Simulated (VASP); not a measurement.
Crystal: InAsS3.

```xyz
5
Lattice="4.5995 0.0000 0.0000 0.0000 4.5995 0.0000 0.0000 0.0000 4.5995" Properties=species:S:1:pos:R:3 pbc="T T T"
In    2.2998    2.2998    2.2998
As    0.0000    0.0000    0.0000
S     2.2998    0.0000    0.0000
S     0.0000    2.2998    0.0000
S     0.0000    0.0000    2.2998
```

The cell was generated, and may not be a known phase.

* Program: VASP 6.6.1
* Task: relaxation of cell and atoms
* Functional: PBE
* Potentials or basis: VASP PAW PBE potentials, release 64 (In_d, As, S)
* Cutoff: 500 eV
* k mesh: 4 × 4 × 4
* Occupations: gaussian, width 0.1 eV
* Spin: no spin polarisation

At the start: pressure 9.1 GPa; volume 19.46 Å³/atom.

How do energy, volume and symmetry change on relaxing?

Over 3 steps the energy falls by 67.0 meV/atom and the volume is 22.17 Å³/atom (+13.9 %); space group Pm-3m (No. 221, to 0.1 Å) before and after.

Step by step:
```tsv
step	energy change (eV)	largest force (eV/Å)	pressure (GPa)	volume (Å³)
1	0.0000	0.0000	9.08	97.31
2	-0.3256	0.0000	-1.07	113.69
3	-0.3348	0.0000	0.07	110.85
```

Final structure:
```yaml
crystal:
  lattice:
    - [4.80371, 0.00000, 0.00000]
    - [0.00000, 4.80371, 0.00000]
    - [0.00000, 0.00000, 4.80371]
  atoms:
    - { symbol: In, position: [0.50000, 0.50000, 0.50000] }
    - { symbol: As, position: [0.00000, 0.00000, 0.00000] }
    - { symbol: S, position: [0.50000, 0.00000, 0.00000] }
    - { symbol: S, position: [0.00000, 0.50000, 0.00000] }
    - { symbol: S, position: [0.00000, 0.00000, 0.50000] }
```

The PBE cell relaxation behind this (5 atoms in its input) took 85 s on one MPI rank of Intel Xeon 8481C. Command: `mpirun -np 1 vasp_std > vasp.out`. The host was shared with other jobs, which can slow a run.
